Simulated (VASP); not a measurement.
Here is a VASP 6.6.1 calculation.

File INCAR:

```
SYSTEM = SnTe
  ALGO = Normal
  EDIFF = 1E-6
  ENCUT = 500
  GGA = PS
  GGA_COMPAT = .False.
  ISIF = 2
  ISMEAR = -1
  LASPH = .True.
  LCHARG = .False.
  LREAL = .False.
  LWAVE = .False.
  NBANDS = 17
  NELM = 120
  PREC = Accurate
  SIGMA = 0.05
```

Contents of KPOINTS:

```
k-points
0
Gamma
  6 6 6
  0 0 0
```

File POSCAR:

```
SnTe
1.0
    0.0000000000      3.3524556341      3.3524556341
    3.3524556341      0.0000000000      3.3524556341
    3.3524556341      3.3524556341      0.0000000000
Sn Te
1 1
Direct
    0.0000000000      0.0000000000      0.0000000000
    0.7500000000      0.7500000000      0.7500000000
```

Potentials or basis: VASP PAW PBE potentials, release 64 (Sn_d, Te).

Command:

```sh
$ cat potpaw_PBE.64/Sn_d/POTCAR potpaw_PBE.64/Te/POTCAR > POTCAR
$ mpirun -np 1 vasp_std > vasp.out
```

(1) What does it give for the pressure?

(2) Predict the band gap on the k mesh.

Answers

(1) 6.0 GPa.

(2) zero (bands 10 and 11 overlap by 0.41 eV).

Caveat: the cell stands under pressure; semilocal functionals underestimate gaps, and a narrow one can read as zero; the PAW data sets were made with another functional, which shifts forces and pressure a little; spin-orbit coupling is left out, which moves the levels of the heavy elements.

Timing: the PBEsol single point behind this (2 atoms in its input) took 14 s of wall time on one MPI rank of Intel Xeon (Emerald Rapids). The host was shared with other jobs, which can slow a run.
